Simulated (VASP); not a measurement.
Crystal: LaIn.

```
La In
1.0
     3.95408    0.00000    0.00000
     0.00000    3.95408    0.00000
     0.00000    0.00000    3.95408
La In
1 1
Direct
  0.50000 0.50000 0.50000
  0.00000 0.00000 0.00000
```

```yaml
Program: VASP 6.6.1
Task: relaxation of cell and atoms
Functional: PBEsol
Potentials_or_basis: VASP PAW PBE potentials, release 64 (La, In_d)
Cutoff: 500 eV
k_mesh: 10 × 10 × 10
Occupations: fermi-dirac, width 0.05 eV
Spin: no spin polarisation
```

At the start: pressure -2.2 GPa; volume 30.91 Å³/atom.

**Question.** Where does the relaxation end?

**Answer.** Over 15 steps the energy falls by 10.1 meV/atom and the volume is 29.53 Å³/atom (-4.5 %); space group Pm-3m (No. 221, to 0.1 Å) before and after.

The path:
| step | energy change (eV) | largest force (eV/Å) | pressure (GPa) | volume (Å³) |
| --- | --- | --- | --- | --- |
| 1 | 0.0000 | 0.0000 | -2.24 | 61.82 |
| 2 | -0.0171 | 0.0000 | 0.98 | 58.03 |
| 3 | -0.0202 | 0.0000 | 0.03 | 59.05 |
| 4 | -0.0201 | 0.0000 | -0.05 | 59.11 |
| 5 | -0.0201 | 0.0000 | -0.05 | 59.11 |
| 6 | -0.0201 | 0.0000 | -0.04 | 59.10 |
| 7 | -0.0201 | 0.0000 | -0.04 | 59.10 |
| 8 | -0.0201 | 0.0000 | -0.04 | 59.10 |
| 9 | -0.0201 | 0.0000 | -0.04 | 59.10 |
| 10 | -0.0201 | 0.0000 | -0.04 | 59.10 |
| 11 | -0.0201 | 0.0000 | -0.04 | 59.10 |
| 12 | -0.0201 | 0.0000 | -0.04 | 59.09 |
| 13 | -0.0202 | 0.0000 | -0.03 | 59.09 |
| 14 | -0.0202 | 0.0000 | -0.02 | 59.08 |
| 15 | -0.0202 | 0.0000 | 0.00 | 59.05 |

Final structure:
```xyz
2
Lattice="3.8941 0.0000 0.0000 0.0000 3.8941 0.0000 0.0000 0.0000 3.8941" Properties=species:S:1:pos:R:3 pbc="T T T"
La    1.9471    1.9471    1.9471
In    0.0000    0.0000    0.0000
```

Caveat: the PAW data sets were made with another functional, which shifts forces and pressure a little.

The PBEsol cell relaxation behind this (2 atoms in its input) took 7.9 min of wall time on one MPI rank of Intel Xeon 8259CL. Launch command: `mpirun -np 1 vasp_std > vasp.out`. The host was shared with other jobs, which can slow a run.
